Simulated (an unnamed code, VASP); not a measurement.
# Two plane-wave programs on Mo2Se5

```
Mo Se
1.0
     3.26110    0.00000    0.00000
    -1.63055    2.82419    0.00000
     0.00000    0.00000   18.10175
Mo Se
2 5
Cartesian
  1.6305 0.9414 12.9020
  0.0000 1.8828 5.1998
  0.0000 1.8828 11.2105
  0.0000 1.8828 14.6001
  1.6305 0.9414 6.8913
  1.6305 0.9414 3.5016
  0.0000 0.0000 0.0000
```

Alike in both runs: functional PBE; k mesh 12 × 12 × 2; occupations gaussian, width 0.1 eV; no spin polarisation.

The unnamed code relaxed the structure, and its values are those at the end. VASP's run is a single point on that final structure, the one shown.

```csv
,VASP,unnamed code
version,VASP 6.6.1,unnamed code
potentials or method,"VASP PAW PBE potentials, release 64 (Mo_sv, Se)","scalar-relativistic, plane waves, PAW"
plane-wave cutoff (eV),520,420
valence electrons in the cell,58,108
```

The unnamed code gave:

| Item | Value |
| --- | --- |
| gap on the k mesh at the Fermi level (eV) | none |
| pressure (GPa) | 0.0 |
| rms of the force components (eV/Å) | 0.001 |

**Question.** Which values does VASP return?

**Answer.** gap on the k mesh at the Fermi level (eV): none; pressure (GPa): 0.2; rms of the force components (eV/Å): 0.015.

A gap of «none» marks a metal or a gap that the smearing closes. VASP's potentials hold 58 valence electrons a cell and the unnamed code's 108, so a difference there can come from the potentials and not from the codes.

Time and hardware:

|  | unnamed code | VASP |
| --- | --- | --- |
| wall time | 131 s | not given |
| run on | 1 thread | 1 core |
| processor | Intel Xeon Gold 6455B (Sapphire Rapids) | Intel Xeon 6975P-C (Granite Rapids) |
| launch command | `dft run input.yaml --threads 1 --pin off --max-ram 2560MiB --backend cpu --events-out ev --progress --plain --runs-dir out` | `mpirun -np 1 vasp_std > vasp.out` |

Each run was timed once on a host shared with other jobs, which can slow it. The unnamed code's time covers its whole relaxation, of 11 steps. The unnamed code was a development build. These times show the scale of the cost.
